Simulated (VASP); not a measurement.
# Y (P6_3/mmc) in VASP: single point with PBE

Aim: the single point of Y with PBE.

Everything below comes from runs of VASP 6.6.1. Logs are shortened: lines on timing, memory, paths and dates and some standing lists are left out, and cuts for length are marked.

### 1 The cell of the first run

It takes space group P6_3/mmc (No. 194, hexagonal). Conventional cell: a = 3.656 Å, b = 3.656 Å, c = 5.675 Å, α = 90.00°, β = 90.00°, γ = 120.00°. Within 4.6 Å of Y (site symmetry -6m2) lie 12 Y at 3.54 to 3.66 Å.

### 2 Single point, PBE

INCAR reads:

```
PREC     = Accurate       # precision mode
ENCUT    = 500            # plane-wave cutoff, eV
EDIFF    = 1E-6           # SCF threshold, eV
ISMEAR   = 0              # smearing method
SIGMA    = 0.1            # smearing width, eV
LREAL    = F              # projectors in reciprocal space
LASPH    = T              # aspherical terms in the spheres
NELM     = 120            # most SCF steps
ALGO     = Normal         # electronic algorithm
ISIF     = 2              # what is computed and relaxed
LWAVE    = F              # write WAVECAR
LCHARG   = F              # write CHGCAR
GGA      = PE             # functional
NBANDS   = 18             # bands
GGA_COMPAT= F
```

KPOINTS reads:

```
regular mesh
0
Gamma
  15 15 8
```

POSCAR reads:

```
Y
1.0
    3.6562837592      0.0000000000      0.0000000000
   -1.8281418796      3.1664346189      0.0000000000
    0.0000000000      0.0000000000      5.6749978229
Y
2
Direct
    0.3333333333      0.6666666667      0.2500000000
    0.6666666667      0.3333333333      0.7500000000
```

Potentials or basis: VASP PAW PBE potentials, release 64 (Y_sv).

On the command line:

```console
$ cat potpaw_PBE.64/Y_sv/POTCAR > POTCAR
$ mpirun -np 1 vasp_std > vasp.out
```

OUTCAR:

```text
PREC = Accurate
   ENCUT = 500
   EDIFF = 1E-6
   ISMEAR = 0
   LREAL = F
   LASPH = T
   NELM = 120
   ISIF = 2
   GGA = PE

 ion  position               nearest neighbor table
   1  0.333  0.667  0.250-   2 3.54   2 3.54   2 3.54   2 3.54   2 3.54   2 3.54
   2  0.667  0.333  0.750-   1 3.54   1 3.54   1 3.54   1 3.54   1 3.54   1 3.54

  LATTYP: Found a hexagonal cell.
 ALAT       =     3.6562837592
 C/A-ratio  =     1.5521218255

  Lattice vectors:

 A1 = (   3.6562837592,   0.0000000000,   0.0000000000)
 A2 = (  -1.8281418796,   3.1664346189,   0.0000000000)
 A3 = (   0.0000000000,   0.0000000000,   5.6749978229)

Analysis of symmetry for initial positions (statically):
=====================================================================
 Subroutine PRICEL returns:
 Original cell was already a primitive cell.

 Routine SETGRP: Setting up the symmetry group for a
 hexagonal supercell.

 Subroutine GETGRP returns: Found 24 space group operations
 (whereof 12 operations were pure point group operations)
 out of a pool of 24 trial point group operations.

The static configuration has the point symmetry D_3d.
 The point group associated with its full space group is D_6h.

Analysis of symmetry for dynamics (positions and initial velocities):
=====================================================================
 Subroutine PRICEL returns:
 Original cell was already a primitive cell.

 Routine SETGRP: Setting up the symmetry group for a
 hexagonal supercell.

 Subroutine GETGRP returns: Found 24 space group operations
 (whereof 12 operations were pure point group operations)
 out of a pool of 24 trial point group operations.

The dynamic configuration has the point symmetry D_3d.
 The point group associated with its full space group is D_6h.

 Subroutine INISYM returns: Found 24 space group operations
 (whereof 12 operations are pure point group operations),
 and found     1 'primitive' translations

----------------------------------------------------------------------------------------

                                     Primitive cell

  volume of cell :      65.7016

  direct lattice vectors                    reciprocal lattice vectors
     3.656283759  0.000000000  0.000000000     0.273501748  0.157906308  0.000000000
    -1.828141880  3.166434619  0.000000000     0.000000000  0.315812616  0.000000000
     0.000000000  0.000000000  5.674997823     0.000000000  0.000000000  0.176211521

  length of vectors
     3.656283759  3.656283759  5.674997823     0.315812616  0.315812616  0.176211521

  position of ions in fractional coordinates (direct lattice)
     0.333333333  0.666666667  0.250000000
     0.666666667  0.333333333  0.750000000

  ion indices of the primitive-cell ions
   primitive index   ion index
                 1           1
                 2           2

----------------------------------------------------------------------------------------

 KPOINTS: regular mesh

Automatic generation of k-mesh.
 Grid dimensions read from file:
 generate k-points for:   15   15    8

 Generating k-lattice:

  Cartesian coordinates                     Fractional coordinates (reciprocal lattice)
     0.018233450  0.010527087  0.000000000     0.066666667 -0.000000000  0.000000000
     0.000000000  0.021054174  0.000000000     0.000000000  0.066666667  0.000000000
     0.000000000  0.000000000  0.022026440     0.000000000  0.000000000  0.125000000

  Length of vectors
     0.021054174  0.021054174  0.022026440

  Shift w.r.t. Gamma in fractional coordinates (k-lattice)
     0.000000000  0.000000000  0.000000000

 Subroutine IBZKPT returns following result:
 ===========================================

 Found    135 irreducible k-points:

 Following reciprocal coordinates:
            Coordinates               Weight
  0.000000  0.000000  0.000000      1.000000
  0.066667 -0.000000  0.000000      6.000000
  0.133333 -0.000000  0.000000      6.000000
  0.200000  0.000000  0.000000      6.000000
  0.266667 -0.000000  0.000000      6.000000
  0.333333 -0.000000  0.000000      6.000000
[... 16 lines left out ...]
  0.333333  0.200000  0.000000     12.000000
  0.400000  0.200000  0.000000      6.000000
 [... further k-points ...]
   k-points           NKPTS =    135   k-points in BZ     NKDIM =    135   number of bands    NBANDS=     18
   number of dos      NEDOS =    301   number of ions     NIONS =      2
   total plane-waves  NPLWV =  32928
   dimension x,y,z NGX =    28 NGY =   28 NGZ =   42
   dimension x,y,z NGXF=    56 NGYF=   56 NGZF=   84
   ions per type =               2
   NGX,Y,Z   is equivalent  to a cutoff of  12.73, 12.73, 12.30 a.u.
   NGXF,Y,Z  is equivalent  to a cutoff of  25.46, 25.46, 24.61 a.u.
 SYSTEM =  unknown system
   PREC   = accura    normal or accurate (medium, high low for compatibility)
   ISTART =      0    job   : 0-new  1-cont  2-samecut
   ICHARG =      2    charge: 1-file 2-atom 10-const
   ISPIN  =      1    spin polarized calculation?
   LNONCOLLINEAR =      F non collinear calculations
   LSORBIT =      F    spin-orbit coupling
   LASPH  =      T    aspherical Exc in radial PAW
   ENCUT  =  500.0 eV  36.75 Ry    6.06 a.u.   6.67  6.67 10.35*2*pi/ulx,y,z
   NELM   =    120;   NELMIN=  2; NELMDL= -5     # of ELM steps
   EDIFF  = 0.1E-05   stopping-criterion for ELM
   LREAL  =      F    real-space projection
   EDIFFG = 0.1E-04   stopping-criterion for IOM
   NSW    =      0    number of steps for IOM
   IBRION =     -1    ionic relax: 0-MD 1-quasi-New 2-CG
   NFREE  =      0    steps in history (QN), initial steepest desc. (CG)
   ISIF   =      2    stress and relaxation
   ISYM   =      2    0-nonsym 1-usesym 2-fastsym
   POTIM  = 0.5000    time-step for ionic-motion
   TEBEG  =    0.0;   TEEND  =   0.0 temperature during run
   PSTRESS=    0.0 pullay stress
   NELECT =      22.0000    total number of electrons
   NUPDOWN=      -1.0000    fix difference up-down
   EMIN   =  10.00;   EMAX   =-10.00  energy-range for DOS
   EFERMI =   0.00;   METHOD = LEGACY
   ISMEAR =     0;   SIGMA  =   0.10  broadening in eV -4-tet -1-fermi 0-gaus
   EFERMI_NEDOS =   21; number of points for ismear=-14 and -15
   IALGO  =     38    algorithm
   IMIX   =      4    mixing-type and parameters
     AMIX     =   0.40;   BMIX     =  1.00
     AMIX_MAG =   1.60;   BMIX_MAG =  1.00
  volume/ion in A,a.u.               =      32.85       221.69
  Fermi-wavevector in a.u.,A,eV,Ry     =   1.136816  2.148272 17.583512  1.292352
  Thomas-Fermi vector in A             =   2.273522
   LORBIT       =      0    0 simple, 1 ext, 2 COOP (PROOUT), +10 PAW based schemes
   GGA     = PE    functional components
   LHFCALC =     F    Hartree Fock is set to
   AEXX    =    0.0000 exact exchange contribution
   IVDW    =     0    specifies the selected vdW correction
   LEPSILON=     F    determine dielectric tensor
   LRPA    =     F    only Hartree local field effects (RPA)
 non-spin polarized calculation
 Gauss-broadening in eV      SIGMA  =   0.10
  energy-cutoff  :      500.00
  volume of cell :       65.70
 maximum number of plane-waves:      1701
 NGX is ok and might be reduce to    28

 number of electron      22.0000000 magnetization

 Free energy of the ion-electron system (eV)
  ---------------------------------------------------
  ext. energy  EPLUGINS =         0.00000000
  ---------------------------------------------------
  free energy    TOTEN  =       -12.87633486 eV

  energy without entropy =      -12.85809522  energy(sigma->0) =      -12.86721504

 E-fermi :   2.9929     XC(G=0):  -9.4259

 val. band max:        2.9904774220   @ k =   0.3333   0.2667   0.3750
 cond. band min:       3.0147997987   @ k =   0.2000   0.0667   0.0000
 fundamental gap:      0.0243223767
 Fermi energy:         2.9928631925

 k-point     1 :       0.0000    0.0000    0.0000
  band No.  band energies     occupation
      1     -39.6925      2.00000
      2     -39.6163      2.00000
      3     -19.9728      2.00000
      4     -19.4995      2.00000
      5     -19.4995      2.00000
      6     -19.4054      2.00000
[... 10 lines left out ...]
     17       5.7272      0.00000
     18       5.7272      0.00000

 k-point     2 :       0.0667   -0.0000    0.0000
  band No.  band energies     occupation
      1     -39.6903      2.00000
      2     -39.6156      2.00000
      3     -19.9649      2.00000
      4     -19.5149      2.00000
      5     -19.5049      2.00000
      6     -19.4218      2.00000
[... 10 lines left out ...]
     17       5.6005      0.00000
     18       5.6359      0.00000

 k-point     3 :       0.1333   -0.0000    0.0000
  band No.  band energies     occupation
      1     -39.6841      2.00000
      2     -39.6137      2.00000
      3     -19.9418      2.00000
      4     -19.5588      2.00000
      5     -19.5200      2.00000
      6     -19.4675      2.00000
[... 10 lines left out ...]
     17       5.6027      0.00000
     18       5.6778      0.00000

 k-point     4 :       0.2000    0.0000    0.0000
  band No.  band energies     occupation
      1     -39.6746      2.00000
      2     -39.6112      2.00000
      3     -19.9055      2.00000
      4     -19.6236      2.00000
      5     -19.5413      2.00000
      6     -19.5330      2.00000
[... 10 lines left out ...]
     17       5.9510      0.00000
     18       6.0632      0.00000

 k-point     5 :       0.2667   -0.0000    0.0000
  band No.  band energies     occupation
      1     -39.6632      2.00000
      2     -39.6089      2.00000
      3     -19.8594      2.00000
      4     -19.6985      2.00000
      5     -19.6055      2.00000
      6     -19.5650      2.00000
[... 10 lines left out ...]
     17       6.3793      0.00000
     18       6.5663      0.00000

 k-point     6 :       0.3333   -0.0000    0.0000
  band No.  band energies     occupation
      1     -39.6514      2.00000
      2     -39.6075      2.00000
      3     -19.8083      2.00000
      4     -19.7703      2.00000
      5     -19.6726      2.00000
      6     -19.5870      2.00000
[... 10 lines left out ...]
     17       6.9093      0.00000
     18       7.1387      0.00000

 k-point     7 :       0.4000    0.0000    0.0000
  band No.  band energies     occupation
      1     -39.6410      2.00000
      2     -39.6075      2.00000
      3     -19.8264      2.00000
      4     -19.7593      2.00000
      5     -19.7236      2.00000
      6     -19.6038      2.00000
[... 10 lines left out ...]
     17       7.5682      0.00000
     18       7.7109      0.00000

 k-point     8 :       0.4667   -0.0000    0.0000
  band No.  band energies     occupation
      1     -39.6345      2.00000
      2     -39.6084      2.00000
      3     -19.8571      2.00000
      4     -19.7511      2.00000
      5     -19.7255      2.00000
      6     -19.6129      2.00000
[... 10 lines left out ...]
     17       8.2265      0.00000
     18       8.3720      0.00000
[... 229 lines left out ...]
     17       7.5691      0.00000
     18       8.2672      0.00000

 k-point    20 :       0.4000    0.1333    0.0000
  band No.  band energies     occupation
      1     -39.6311      2.00000
      2     -39.6092      2.00000
      3     -19.8403      2.00000
      4     -19.7372      2.00000
      5     -19.7071      2.00000
      6     -19.6421      2.00000
[... 10 lines left out ...]
     17       7.9154      0.00000
     18       8.3371      0.00000

 k-point    21 :       0.2000    0.2000    0.0000
  band No.  band energies     occupation
      1     -39.6484      2.00000
      2     -39.6073      2.00000
      3     -19.7948      2.00000
      4     -19.7292      2.00000
      5     -19.7174      2.00000
      6     -19.5799      2.00000
[... 10 lines left out ...]
     17       6.9590      0.00000
     18       7.6382      0.00000

 k-point    22 :       0.2667    0.2000    0.0000
  band No.  band energies     occupation
      1     -39.6383      2.00000
      2     -39.6077      2.00000
      3     -19.7795      2.00000
      4     -19.7459      2.00000
      5     -19.7312      2.00000
      6     -19.6168      2.00000
[... 10 lines left out ...]
     17       7.4582      0.00000
     18       8.2204      0.00000

 k-point    23 :       0.3333    0.2000    0.0000
  band No.  band energies     occupation
      1     -39.6299      2.00000
      2     -39.6094      2.00000
      3     -19.8135      2.00000
      4     -19.7287      2.00000
      5     -19.7013      2.00000
      6     -19.6546      2.00000
[... 10 lines left out ...]
     17       7.7760      0.00000
     18       8.2200      0.00000

 k-point    24 :       0.4000    0.2000    0.0000
  band No.  band energies     occupation
      1     -39.6263      2.00000
      2     -39.6108      2.00000
      3     -19.8253      2.00000
      4     -19.7216      2.00000
      5     -19.6795      2.00000
      6     -19.6745      2.00000
[... 10 lines left out ...]
     17       7.9201      0.00000
     18       8.2204      0.00000

 [... further k-points ...]

------------------------ aborting loop because EDIFF is reached ----------------------------------------

  FORCE on cell =-STRESS in cart. coord.  units (eV):
  Direction    XX          YY          ZZ          XY          YZ          ZX
  --------------------------------------------------------------------------------------
  -------------------------------------------------------------------------------------
  Total       -0.0456423     -0.0456423     -0.0468488      0.0000000      0.0000000      0.0000000
  in kB       -1.1130186     -1.1130186     -1.1424394      0.0000000      0.0000000      0.0000000
  external PRESSURE =      -1.1228255 kB  Pullay stress =       0.0000000 kB

 VOLUME and BASIS-vectors are now :
 -----------------------------------------------------------------------------
  energy-cutoff  :      500.00
  volume of cell :       65.70
      direct lattice vectors                 reciprocal lattice vectors
     3.656283759  0.000000000  0.000000000     0.273501748  0.157906308  0.000000000
    -1.828141880  3.166434619  0.000000000     0.000000000  0.315812616  0.000000000
     0.000000000  0.000000000  5.674997823     0.000000000  0.000000000  0.176211521

 POSITION                                       TOTAL-FORCE (eV/Angst)
 -----------------------------------------------------------------------------------
     -0.00000      2.11096      1.41875        -0.000000     -0.000000      0.000000
      1.82814      1.05548      4.25625         0.000000      0.000000      0.000000
 -----------------------------------------------------------------------------------
    total drift:                               -0.000000      0.000000     -0.000000

  FREE ENERGIE OF THE ION-ELECTRON SYSTEM (eV)
  ---------------------------------------------------
  free  energy   TOTEN  =       -12.8763348554 eV

  energy  without entropy=      -12.8580952228  energy(sigma->0) =      -12.86721504
```

Run time: 1.9 min. Hardware: 1 thread of Intel Xeon (Emerald Rapids), shared host; peak memory 0.28 GiB.

Results:

* Free energy: -12.8763 eV
* Pressure: -0.1 GPa
* Band gap on the k mesh: zero (bands 11 and 12 overlap by 1.47 eV)

The gap in the log of VASP goes by the Fermi energy; the results here count the filled bands.